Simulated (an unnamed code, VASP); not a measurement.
**Two plane-wave programs on Hf3SnS4**

```
Hf Sn S
1.0
     3.34324    1.93022    3.91611
    -3.34324    1.93022    3.91611
     0.00000   -3.86044    3.91611
Hf Sn S
3 1 4
Direct
  0.50000 0.50000 0.00000
  0.00000 0.50000 0.50000
  0.50000 0.00000 0.50000
  0.00000 0.00000 0.00000
  0.00000 0.00000 0.50000
  0.50000 0.00000 0.00000
  0.00000 0.50000 0.00000
  0.50000 0.50000 0.50000
```

Alike in both runs: functional PBE; k mesh 2 × 2 × 2; occupations gaussian, width 0.15 eV; no spin polarisation.

The unnamed code relaxed the structure, and its values are those at the end. VASP's run is a single point on that final structure, the one shown.

|  | VASP | unnamed code |
| --- | --- | --- |
| version | VASP 6.6.1 | unnamed code |
| potentials or method | VASP PAW PBE potentials, release 64 (Hf_pv, Sn_d, S) | scalar-relativistic, plane waves, PAW |
| plane-wave cutoff (eV) | 500 | 420 |
| valence electrons in the cell | 68 | 116 |

```tsv
	VASP	unnamed code	unnamed code less VASP
gap on the k mesh at the Fermi level (eV)	none	none	-
pressure (GPa)	-0.6	0.0	+0.62
```

A gap of «none» marks a metal or a gap that the smearing closes. With one functional, cell and mesh, what is left measures potentials, basis and numerics. VASP's potentials hold 68 valence electrons a cell and the unnamed code's 116, so a difference there can come from the potentials and not from the codes.

The k mesh is coarse, so the values compare programs but aren't converged. Neither program's run includes spin-orbit coupling.

Time and hardware:

- unnamed code: 84 s of wall time on 1 thread of an Intel Xeon at 2.7 GHz, started by `dft run input.yaml --threads 1 --pin off --max-ram 2560MiB --backend cpu --events-out ev --progress --plain --runs-dir out`.

Each time is that of a single run on a host shared with other jobs, which can slow it. The unnamed code's time covers its whole relaxation, of 13 steps. The unnamed code was a development build.
